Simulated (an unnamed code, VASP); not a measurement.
**MoS2 in VASP and in the unnamed code**

```xyz
3
Lattice="3.1835 0.0000 0.0000 -1.5917 2.7570 0.0000 0.0000 0.0000 30.0400" Properties=species:S:1:pos:R:3 pbc="T T T"
S     1.5917    0.9190    7.0077
S     1.5917    0.9190   10.1123
Mo    0.0000    1.8380    8.5600
```

Alike in both runs: functional r2SCAN; k mesh 12 × 12 × 1; occupations gaussian, width 0.03 eV; no spin polarisation.

The unnamed code relaxed the structure, and its values are those at the end. VASP's run is a single point on that final structure, the one shown.

|  | VASP | unnamed code |
| --- | --- | --- |
| version | VASP 6.6.1 | unnamed code |
| potentials or method | VASP PAW PBE potentials, release 64 (S, Mo_sv) | scalar-relativistic, plane waves, PAW |
| plane-wave cutoff (eV) | 440 | 500 |
| valence electrons in the cell | 26 | 26 |

VASP gave:

```
gap on the k mesh at the Fermi level (eV) : 1.69
least direct gap on the mesh (eV)         : 1.77
```

Q: What did the unnamed code give for the same quantities?

A: gap on the k mesh at the Fermi level (eV): 1.68; least direct gap on the mesh (eV): 1.77.

VASP's potentials were made for PBE, not for r2SCAN. The unnamed code's warnings: slab cell height set, structure snapped to symmetry.

Run times:

- unnamed code: 49 s of wall time on 2 threads of an Intel Xeon Platinum 8488C (Sapphire Rapids), started by `dft run input.yaml --threads 2 --pin off --max-ram 5120MiB --backend cpu --events-out ev --progress --plain --runs-dir out`.

Each run was timed once on a host shared with other jobs, which can slow it. The unnamed code's time covers its whole relaxation, of 4 steps. The unnamed code was a development build. These times show the scale of the cost.
